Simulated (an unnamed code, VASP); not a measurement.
## GaP: VASP beside the unnamed code

INCAR

```
SYSTEM = GaP
PREC = Accurate ; ENCUT = 400
EDIFF = 1E-8 ; ISMEAR = -1
SIGMA = 0.08 ; LREAL = .FALSE.
LASPH = .TRUE. ; NELM = 120
ALGO = Normal ; ISIF = 2
LWAVE = .FALSE. ; LCHARG = .FALSE.
GGA = PS ; LEFG = .TRUE.
NBANDS = 16 ; GGA_COMPAT = .FALSE.
```

Contents of KPOINTS:

```
regular mesh
0
G
  12 12 12
  0 0 0
```

The input POSCAR:

```
GaP
1.0
    0.0272525000      2.7388762500      2.7388762500
    2.7388762500      0.0272525000      2.7388762500
    2.7388762500      2.7388762500      0.0272525000
Ga P
1 1
Direct
    0.0000000000      0.0000000000      0.0000000000
    0.7500000000      0.7500000000      0.7500000000
```

Input for the unnamed code:

```yaml
crystal:
  lattice:
    - [0.0272525, 2.73887625, 2.73887625]
    - [2.73887625, 0.0272525, 2.73887625]
    - [2.73887625, 2.73887625, 0.0272525]
  atoms:
    - { symbol: Ga, position: [0.0, 0.0, 0.0] }
    - { symbol: P, position: [0.75, 0.75, 0.75] }
kpoints:
  mp_grid: { grid: [12, 12, 12] }
scf:
  occupations: { method: fermi_dirac, width: 0.08 }
hamiltonian:
  xc: pbesol
  pseudopotentials: { kind: all_electron, datasets: crystal }
output:
  forces: true
  stress: true
  eigenvalues: true
  efg: { contact_densities: true }
```

Change from the starting cell: equal xy, yz and zx shear strains of +1 %, crystal datasets.

Alike in both runs: task electric field gradients; functional PBEsol; k mesh 12 × 12 × 12; occupations fermi-dirac, width 0.08 eV; no spin polarisation.

|  | VASP | unnamed code |
| --- | --- | --- |
| version | VASP 6.6.1 | unnamed code |
| potentials or method | VASP PAW PBE potentials, release 64 (Ga_d, P), cutoff 400 eV | all-electron PAW with datasets made for the crystal, scalar-relativistic |

The unnamed code gave:

| Property | Result |
| --- | --- |
| rms of the force components (eV/Å) | 0.070 |
| size of Vzz on the site where it differs most (V/Å²) | 3.6 |

Task: Estimate VASP's values.

Result: rms of the force components (eV/Å): 0.069; size of Vzz on the site where it differs most (V/Å²): 3.8.

VASP's potentials were made for PBE, not for PBEsol. Atom by atom the forces differ by 0.001 eV/Å (rms over components). The unnamed code ran all-electron here, and VASP with PAW potentials.

Run times:

|  | VASP | unnamed code |
| --- | --- | --- |
| wall time | not given | 30 s |
| run on | 1 core | 1 thread |
| processor | Intel Xeon Platinum 8559C (Emerald Rapids) | Arm Neoverse V1 |
| launch command | `mpirun -np 1 vasp_std > vasp.out` | `dft run input.yaml --threads 1 --pin off --max-ram 3072MiB --backend cpu --events-out ev --progress --plain --runs-dir out` |

Each time is that of a single run on a shared host, so it is rough. A time includes anything else that the run computed. The unnamed code was a development build. These times show the scale of the cost.
